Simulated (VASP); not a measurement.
Here is a VASP 6.6.1 calculation.

Contents of POSCAR:

```
Al2GeTe4
1.0
    0.0000000000      5.9409040000      0.0000000000
    5.9409040000      0.0000000000      0.0000000000
    2.9704520000      2.9704520000     -6.0503630000
Al Ge Te
2 1 4
Direct
    0.5000000000      0.5000000000      0.0000000000
    0.7500000000      0.2500000000      0.5000000000
    0.0000000000      0.0000000000      0.0000000000
    0.3750000000      0.3750000000      0.7500000000
    0.6250000000      0.1250000000      0.2500000000
    0.8750000000      0.8750000000      0.7500000000
    0.1250000000      0.6250000000      0.2500000000
```

Contents of INCAR.step1:

```
PREC = Accurate
ENCUT = 550
ISMEAR = -1
SIGMA = 0.0149
LREAL = False
LASPH = True
NELM = 120
NBANDS = 31
GGA = PE
ALGO = Normal
EDIFF = 1E-5
LWAVE = True
LCHARG = False
GGA_COMPAT = False
```

Contents of INCAR.step2:

```
PREC = Accurate
ENCUT = 550
EDIFF = 1E-6
ISMEAR = -1
SIGMA = 0.0149
LREAL = False
LASPH = True
NELM = 120
ALGO = Normal
ISIF = 2
LWAVE = False
LCHARG = False
METAGGA = R2SCAN
LMIXTAU = True
NBANDS = 31
ISTART = 1
GGA_COMPAT = False
```

KPOINTS

```
regular mesh
0
Gamma
  5 5 5
```

Potentials or basis: VASP PAW PBE potentials, release 64 (Al, Ge_d, Te).

The run is started by

```console
$ cat potpaw_PBE.64/Al/POTCAR potpaw_PBE.64/Ge_d/POTCAR potpaw_PBE.64/Te/POTCAR > POTCAR
$ cp INCAR.step1 INCAR
$ mpirun -np 1 vasp_std > vasp.out
$ cp INCAR.step2 INCAR
$ mpirun -np 1 vasp_std > vasp.out
```

**Question.** What does it give for the largest force?

**Answer.** 1.780 eV/Å.

**Question.** Estimate the pressure.

**Answer.** 7.0 GPa.

**Question.** Predict the band gap on the k mesh.

**Answer.** Zero (bands 22 and 23 overlap by 0.08 eV).

Stress tensor (GPa, compression positive):
```
7.42 0.00 0.00
0.00 7.42 0.00
0.00 0.00 6.21
```

Caveat: the cell stands under pressure; the PAW data sets were made with another functional, which shifts forces and pressure a little; spin-orbit coupling is left out, which moves the levels of the heavy elements.

Time and hardware: the r2SCAN single point behind this (7 atoms in its input) took 7.9 min on one MPI rank of Intel Xeon 8481C. The host was shared with other jobs.
